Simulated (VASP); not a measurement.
Here is a VASP 6.6.1 calculation.

The input POSCAR.step1:

```
Rh
1.0
    0.0000000000      1.8391155438      1.8391155438
    1.8391155438      0.0000000000      1.8391155438
    1.8391155438      1.8391155438      0.0000000000
Rh
1
Direct
    0.0000000000      0.0000000000      0.0000000000
```

The input POSCAR.step2:

```
Rh
1.0
    0.0000000000      1.8591074964      1.8591074964
    1.8591074964      0.0000000000      1.8591074964
    1.8591074964      1.8591074964      0.0000000000
Rh
1
Direct
    0.0000000000      0.0000000000      0.0000000000
```

POSCAR.step3

```
Rh
1.0
    0.0000000000      1.8786784872      1.8786784872
    1.8786784872      0.0000000000      1.8786784872
    1.8786784872      1.8786784872      0.0000000000
Rh
1
Direct
    0.0000000000      0.0000000000      0.0000000000
```

The input POSCAR.step4:

```
Rh
1.0
    0.0000000000      1.8978500000      1.8978500000
    1.8978500000      0.0000000000      1.8978500000
    1.8978500000      1.8978500000      0.0000000000
Rh
1
Direct
    0.0000000000      0.0000000000      0.0000000000
```

The input POSCAR.step5:

```
Rh
1.0
    0.0000000000      1.9166418162      1.9166418162
    1.9166418162      0.0000000000      1.9166418162
    1.9166418162      1.9166418162      0.0000000000
Rh
1
Direct
    0.0000000000      0.0000000000      0.0000000000
```

The input POSCAR.step6:

```
Rh
1.0
    0.0000000000      1.9350721950      1.9350721950
    1.9350721950      0.0000000000      1.9350721950
    1.9350721950      1.9350721950      0.0000000000
Rh
1
Direct
    0.0000000000      0.0000000000      0.0000000000
```

Contents of POSCAR.step7:

```
Rh
1.0
    0.0000000000      1.9531580302      1.9531580302
    1.9531580302      0.0000000000      1.9531580302
    1.9531580302      1.9531580302      0.0000000000
Rh
1
Direct
    0.0000000000      0.0000000000      0.0000000000
```

File INCAR:

```
GGA      = ML             # functional
LUSE_VDW = True         
AGGAC    = 0.0          
ZAB_VDW  = -1.8867      
ISMEAR   = 2              # smearing method
SIGMA    = 0.05           # smearing width, eV
LWAVE    = False          # write WAVECAR
LCHARG   = False          # write CHGCAR
ISIF     = 2              # what is computed and relaxed
NSW      = 0              # ionic steps
PREC     = Accurate       # precision mode
LASPH    = True           # aspherical terms in the spheres
LREAL    = False          # projectors in reciprocal space
ALGO     = Normal         # electronic algorithm
EDIFF    = 1E-7           # SCF threshold, eV
NELM     = 120            # most SCF steps
GGA_COMPAT= False        
ENCUT    = 640            # plane-wave cutoff, eV
```

The input KPOINTS:

```
Automatic mesh
0
Gamma
  23 23 23
  0 0 0
```

Potentials or basis: VASP PAW PBE potentials, release 64 (Rh_pv).

Run with:

```sh
$ cat potpaw_PBE.64/Rh_pv/POTCAR > POTCAR
$ cp POSCAR.step1 POSCAR
$ mpirun -np 1 vasp_std > vasp.out
$ cp POSCAR.step2 POSCAR
$ mpirun -np 1 vasp_std > vasp.out
$ cp POSCAR.step3 POSCAR
$ mpirun -np 1 vasp_std > vasp.out
$ cp POSCAR.step4 POSCAR
$ mpirun -np 1 vasp_std > vasp.out
$ cp POSCAR.step5 POSCAR
$ mpirun -np 1 vasp_std > vasp.out
$ cp POSCAR.step6 POSCAR
$ mpirun -np 1 vasp_std > vasp.out
$ cp POSCAR.step7 POSCAR
$ mpirun -np 1 vasp_std > vasp.out
```

Question: Estimate the equilibrium volume.

Answer: 15.34 Å³/atom (rough: see the caveat).

Question: Predict the bulk modulus.

Answer: 195 GPa (rough).

Energy against volume, from the lowest point:
| volume (Å³/atom) | energy (meV/atom) |
| --- | --- |
| 12.441 | 503.89 |
| 12.851 | 345.11 |
| 13.261 | 222.97 |
| 13.671 | 131.80 |
| 14.082 | 66.84 |
| 14.492 | 24.04 |
| 14.902 | 0.00 |

Caveat: the minimum lies near or beyond the end of the volumes run; the PAW data sets were made with another functional, which shifts forces and pressure a little.

Timing: the vdW-DF2 equation of state behind this took 8.4 min of wall time on one MPI rank of AMD EPYC 7R13 (Zen 3). The host was shared with other jobs.
